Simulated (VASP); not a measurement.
Runs of VASP 6.6.1 on Zn. The structure is that of space group P6_3/mmc (No. 194), or close to it. The cells are those of the table. 

| task | cell | cutoff (eV) | gap on the mesh (eV) | pressure (GPa) |
| --- | --- | --- | --- | --- |
| single point | a = 2.624, b = 2.624, c = 4.608 Å, angles 90.0, 90.0, 120.0°, 2 atoms | 520 | none | 2.5 |
| single point | a = 2.602, b = 2.602, c = 4.512 Å, angles 90.0, 90.0, 120.0°, 2 atoms | 520 | none | (b) |
| relaxation of cell and atoms | relaxed to 8 GPa from a = 2.670, b = 2.670, c = 4.966 Å, angles 90.0, 90.0, 120.0°, 2 atoms | 600 | none | 8.0 |
| single point | a = 2.609, b = 2.609, c = 4.576 Å, angles 90.0, 90.0, 120.0°, 2 atoms | 520 | none | 4.6 |
| single point | a = 2.590, b = 2.590, c = 4.486 Å, angles 90.0, 90.0, 120.0°, 2 atoms | 520 | none | (a) |
| relaxation of cell and atoms | relaxed to 4 GPa from a = 2.670, b = 2.670, c = 4.966 Å, angles 90.0, 90.0, 120.0°, 2 atoms | 600 | none | 4.0 |
| relaxation of cell and atoms | relaxed from a = 2.670, b = 2.670, c = 4.966 Å, angles 90.0, 90.0, 120.0°, 2 atoms | 600 | none | 0.1 |
| single point | a = 2.641, b = 2.641, c = 4.641 Å, angles 90.0, 90.0, 120.0°, 2 atoms | 520 | none | 0.5 |

Alike in all rows: level PBEsol; potentials or basis VASP PAW PBE potentials, release 64 (Zn); no spin polarisation; k mesh 14 × 14 × 7; smearing methfessel-paxton 0.1 eV.

Task: Fill in the values left out.

Result: (a) 8.6; (b) 6.6.

Caveats: the PAW data sets were made with another functional, which shifts forces and pressure a little; the cell stands under pressure (at least some runs); the cell is relaxed towards a set pressure, so the run minimises the enthalpy, not the energy (at least some runs).

A gap of «none» marks levels without a gap at the run's occupations.

Wall time of the runs with 2 atoms in the input: PBEsol single point (5 runs), 38 to 46 s each; PBEsol cell relaxation (3 runs), 3.9 to 5.8 min each. They ran on one MPI rank of Intel Xeon Platinum 8259CL (Skylake/Cascade Lake). Launch command: `mpirun -np 1 vasp_std > vasp.out`. This isn't a like-for-like benchmark. The hosts were shared with other jobs, which can slow a run.
